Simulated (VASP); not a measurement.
# Ti2C in VASP: further runs

Ti2C is run at these levels: r2SCAN; tasks: single point.

All numbers are computed with VASP 6.6.1; they aren't measurements. Logs are shortened: lines on timing, memory, paths and dates and some standing lists are left out, and cuts for length are marked.

### Step 1. The cell of the first run

Symmetry: R-3m, No. 166, trigonal system. The conventional cell has a = 3.081 Å, b = 3.081 Å, c = 14.441 Å, α = 90.00°, β = 90.00°, γ = 120.00°. Ti (site symmetry 3m) has 3 C at 2.11 Å within 2.8 Å. Within 2.8 Å of C (site symmetry -3m) lie 6 Ti at 2.11 Å.

### Step 2. Single point, r2SCAN

File POSCAR:

```
Ti2C
1.0
    1.5406981810      0.8895225095      4.8137698526
   -1.5406981810      0.8895225095      4.8137698526
    0.0000000000     -1.7790450190      4.8137698526
Ti C
2 1
Direct
    0.2454978300      0.2454978300      0.2454978300
    0.7545021700      0.7545021700      0.7545021700
    0.5000000000      0.5000000000      0.5000000000
```

File INCAR.step1:

```
PREC = Accurate
ENCUT = 520
ISMEAR = 0
SIGMA = 0.1
LREAL = False
LASPH = True
NELM = 100
NBANDS = 21
GGA = PE
ALGO = Normal
EDIFF = 1E-4
LWAVE = True
LCHARG = False
```

File INCAR.step2:

```
PREC = Accurate
ENCUT = 520
EDIFF = 1E-6
ISMEAR = 0
SIGMA = 0.1
LREAL = False
LASPH = True
NELM = 100
ALGO = Normal
ISIF = 2
LWAVE = False
LCHARG = False
METAGGA = R2SCAN
LMIXTAU = True
NBANDS = 21
ISTART = 1
```

File KPOINTS:

```
regular mesh
0
Gamma
  1 1 1
```

Potentials or basis: VASP PAW PBE potentials, release 64 (Ti_sv, C).

Run with:

```
$ cat potpaw_PBE.64/Ti_sv/POTCAR potpaw_PBE.64/C/POTCAR > POTCAR
$ cp INCAR.step1 INCAR
$ mpirun -np 1 vasp_gam > vasp.out
$ cp INCAR.step2 INCAR
$ mpirun -np 1 vasp_gam > vasp.out
```

OUTCAR:

```text
PREC = Accurate
   ENCUT = 520
   EDIFF = 1E-6
   ISMEAR = 0
   LREAL = False
   LASPH = True
   NELM = 100
   ISIF = 2
   METAGGA = R2SCAN
   ISTART = 1

 ion  position               nearest neighbor table
   1  0.245  0.245  0.245-   3 2.11   3 2.11   3 2.11   2 2.89   2 2.89   2 2.89
   2  0.755  0.755  0.755-   3 2.11   3 2.11   3 2.11   1 2.89   1 2.89   1 2.89
   3  0.500  0.500  0.500-   1 2.11   2 2.11   1 2.11   1 2.11   2 2.11   2 2.11

  LATTYP: Found a trigonal (rhomboedric) cell.
 ALAT       =     5.1319958470
 COS(alpha) =     0.8197428324

  Lattice vectors:

 A1 = (   1.5406981810,   0.8895225095,   4.8137698526)
 A2 = (  -1.5406981810,   0.8895225095,   4.8137698526)
 A3 = (   0.0000000000,  -1.7790450190,   4.8137698526)

Analysis of symmetry for initial positions (statically):
=====================================================================
 Subroutine PRICEL returns:
 Original cell was already a primitive cell.

 Routine SETGRP: Setting up the symmetry group for a
 trigonal (rhombohedral) supercell.

 Subroutine GETGRP returns: Found 12 space group operations
 (whereof 12 operations were pure point group operations)
 out of a pool of 12 trial point group operations.

The static configuration has the point symmetry D_3d.

Analysis of symmetry for dynamics (positions and initial velocities):
=====================================================================
 Subroutine PRICEL returns:
 Original cell was already a primitive cell.

 Routine SETGRP: Setting up the symmetry group for a
 trigonal (rhombohedral) supercell.

 Subroutine GETGRP returns: Found 12 space group operations
 (whereof 12 operations were pure point group operations)
 out of a pool of 12 trial point group operations.

The dynamic configuration has the point symmetry D_3d.

 Subroutine INISYM returns: Found 12 space group operations
 (whereof 12 operations are pure point group operations),
 and found     1 'primitive' translations

----------------------------------------------------------------------------------------

                                     Primitive cell

  volume of cell :      39.5832

  direct lattice vectors                    reciprocal lattice vectors
     1.540698181  0.889522510  4.813769853     0.324528195  0.187366441  0.069245798
    -1.540698181  0.889522510  4.813769853    -0.324528195  0.187366441  0.069245798
     0.000000000 -1.779045019  4.813769853     0.000000000 -0.374732882  0.069245798

  length of vectors
     5.131995847  5.131995847  5.131995847     0.381077044  0.381077044  0.381077044

  position of ions in fractional coordinates (direct lattice)
     0.245497830  0.245497830  0.245497830
     0.754502170  0.754502170  0.754502170
     0.500000000  0.500000000  0.500000000

  ion indices of the primitive-cell ions
   primitive index   ion index
                 1           1
                 2           2
                 3           3

----------------------------------------------------------------------------------------

 KPOINTS: regular mesh

Automatic generation of k-mesh.
 Grid dimensions read from file:
 generate k-points for:    1    1    1

 Generating k-lattice:

  Cartesian coordinates                     Fractional coordinates (reciprocal lattice)
     0.324528195  0.187366441  0.069245798     1.000000000  0.000000000  0.000000000
    -0.324528195  0.187366441  0.069245798     0.000000000  1.000000000  0.000000000
     0.000000000 -0.374732882  0.069245798     0.000000000  0.000000000  1.000000000

  Length of vectors
     0.381077044  0.381077044  0.381077044

  Shift w.r.t. Gamma in fractional coordinates (k-lattice)
     0.000000000  0.000000000  0.000000000

 Subroutine IBZKPT returns following result:
 ===========================================

 Found      1 irreducible k-points:

 Following reciprocal coordinates:
            Coordinates               Weight
  0.000000  0.000000  0.000000      1.000000
   k-points           NKPTS =      1   k-points in BZ     NKDIM =      1   number of bands    NBANDS=     21
   number of dos      NEDOS =    301   number of ions     NIONS =      3
   total plane-waves  NPLWV =  64000
   dimension x,y,z NGX =    40 NGY =   40 NGZ =   40
   dimension x,y,z NGXF=    80 NGYF=   80 NGZF=   80
   ions per type =               2   1
   NGX,Y,Z   is equivalent  to a cutoff of  12.96, 12.96, 12.96 a.u.
   NGXF,Y,Z  is equivalent  to a cutoff of  25.92, 25.92, 25.92 a.u.
 SYSTEM =  unknown system
   PREC   = accura    normal or accurate (medium, high low for compatibility)
   ISTART =      1    job   : 0-new  1-cont  2-samecut
   ICHARG =      0    charge: 1-file 2-atom 10-const
   ISPIN  =      1    spin polarized calculation?
   LNONCOLLINEAR =      F non collinear calculations
   LSORBIT =      F    spin-orbit coupling
   LASPH  =      T    aspherical Exc in radial PAW
   ENCUT  =  520.0 eV  38.22 Ry    6.18 a.u.   9.54  9.54  9.54*2*pi/ulx,y,z
   NELM   =    100;   NELMIN=  2; NELMDL=  0     # of ELM steps
   EDIFF  = 0.1E-05   stopping-criterion for ELM
   LREAL  =      F    real-space projection
   EDIFFG = 0.1E-04   stopping-criterion for IOM
   NSW    =      0    number of steps for IOM
   IBRION =     -1    ionic relax: 0-MD 1-quasi-New 2-CG
   NFREE  =      0    steps in history (QN), initial steepest desc. (CG)
   ISIF   =      2    stress and relaxation
   ISYM   =      2    0-nonsym 1-usesym 2-fastsym
   POTIM  = 0.5000    time-step for ionic-motion
   TEBEG  =    0.0;   TEEND  =   0.0 temperature during run
   PSTRESS=    0.0 pullay stress
   NELECT =      28.0000    total number of electrons
   NUPDOWN=      -1.0000    fix difference up-down
   EMIN   =  10.00;   EMAX   =-10.00  energy-range for DOS
   EFERMI =   0.00;   METHOD = LEGACY
   ISMEAR =     0;   SIGMA  =   0.10  broadening in eV -4-tet -1-fermi 0-gaus
   EFERMI_NEDOS =   21; number of points for ismear=-14 and -15
   IALGO  =     38    algorithm
   IMIX   =      4    mixing-type and parameters
     AMIX     =   0.40;   BMIX     =  1.00
     AMIX_MAG =   1.60;   BMIX_MAG =  1.00
  volume/ion in A,a.u.               =      13.19        89.04
  Fermi-wavevector in a.u.,A,eV,Ry     =   1.458670  2.756487 28.949376  2.127719
  Thomas-Fermi vector in A             =   2.575328
   LORBIT       =      0    0 simple, 1 ext, 2 COOP (PROOUT), +10 PAW based schemes
   METAGGA = R2SCAN    functional components
   LHFCALC =     F    Hartree Fock is set to
   AEXX    =    0.0000 exact exchange contribution
   IVDW    =     0    specifies the selected vdW correction
   LEPSILON=     F    determine dielectric tensor
   LRPA    =     F    only Hartree local field effects (RPA)
 non-spin polarized calculation
 Gauss-broadening in eV      SIGMA  =   0.10
  energy-cutoff  :      520.00
  volume of cell :       39.58
 maximum number of plane-waves:       528
 NGX is ok and might be reduce to    40
   NGX = 19   NGY = 19   NGZ = 19

 number of electron      28.0000003 magnetization

 Free energy of the ion-electron system (eV)
  ---------------------------------------------------
  ext. energy  EPLUGINS =         0.00000000
  ---------------------------------------------------
  free energy    TOTEN  =       -37.84295232 eV

  energy without entropy =      -37.73011440  energy(sigma->0) =      -37.78653336

 E-fermi :   8.8389     XC(G=0): -12.6155

 val. band max:        8.8388522926   @ k =   0.0000   0.0000   0.0000
 cond. band min:       8.8388522929   @ k =   0.0000   0.0000   0.0000
 fundamental gap:      0.0000000003
 Fermi energy:         8.8388522928

 k-point     1 :       0.0000    0.0000    0.0000
  band No.  band energies     occupation
      1     -50.7640      2.00000
      2     -50.6587      2.00000
      3     -26.4372      2.00000
      4     -25.8587      2.00000
      5     -25.6744      2.00000
      6     -25.6744      2.00000
      7     -25.5967      2.00000
      8     -25.5967      2.00000
      9      -4.4277      2.00000
     10       3.0236      2.00000
     11       5.0890      2.00000
     12       5.0890      2.00000
     13       6.5481      2.00000
     14       8.8389      1.00000
     15       8.8389      1.00000
     16       9.4000      0.00000
     17      10.4458      0.00000
     18      10.4458      0.00000
     19      11.4718      0.00000
     20      11.4718      0.00000
     21      12.4947      0.00000

------------------------ aborting loop because EDIFF is reached ----------------------------------------

  FORCE on cell =-STRESS in cart. coord.  units (eV):
  Direction    XX          YY          ZZ          XY          YZ          ZX
  --------------------------------------------------------------------------------------
  -------------------------------------------------------------------------------------
  Total       10.3626302     10.3626302    -11.4583426      0.0000000      0.0000000      0.0000000
  in kB      419.4396664    419.4396664   -463.7899132      0.0000000      0.0000000      0.0000000
  external PRESSURE =     125.0298065 kB  Pullay stress =       0.0000000 kB

 VOLUME and BASIS-vectors are now :
 -----------------------------------------------------------------------------
  energy-cutoff  :      520.00
  volume of cell :       39.58
      direct lattice vectors                 reciprocal lattice vectors
     1.540698181  0.889522510  4.813769853     0.324528195  0.187366441  0.069245798
    -1.540698181  0.889522510  4.813769853    -0.324528195  0.187366441  0.069245798
     0.000000000 -1.779045019  4.813769853     0.000000000 -0.374732882  0.069245798

 POSITION                                       TOTAL-FORCE (eV/Angst)
 -----------------------------------------------------------------------------------
      0.00000      0.00000      3.54531         0.000000      0.000000     -7.435286
      0.00000      0.00000     10.89600         0.000000     -0.000000      7.435286
      0.00000      0.00000      7.22065         0.000000      0.000000      0.000000
 -----------------------------------------------------------------------------------
    total drift:                                0.000000      0.000000     -0.000000

  FREE ENERGIE OF THE ION-ELECTRON SYSTEM (eV)
  ---------------------------------------------------
  free  energy   TOTEN  =       -37.8429523165 eV

  energy  without entropy=      -37.7301143998  energy(sigma->0) =      -37.78653336
```

Wall time 36 s (1 thread of Intel Xeon Platinum 8488C (Sapphire Rapids), shared host); peak memory 0.24 GiB.

Results:

| Property | Result |
| --- | --- |
| Free energy | -37.8430 eV |
| Pressure | 12.5 GPa |
| Largest force | 7.435 eV/Å |
| Band gap on the k mesh | zero (filled and empty bands touch) |

Forces on the atoms (eV/Å):
```
Ti   0.000  0.000 -7.435
Ti   0.000  0.000  7.435
C    0.000  0.000  0.000
```

Stress tensor (GPa, compression positive):
```
 41.94   0.00   0.00
  0.00  41.94   0.00
  0.00   0.00 -46.38
```

Caveat: the k points lie up to 2.39 Å⁻¹ apart; the PAW data sets were made with another functional, which shifts forces and pressure a little.

(Part 1 of 2 ends here.)
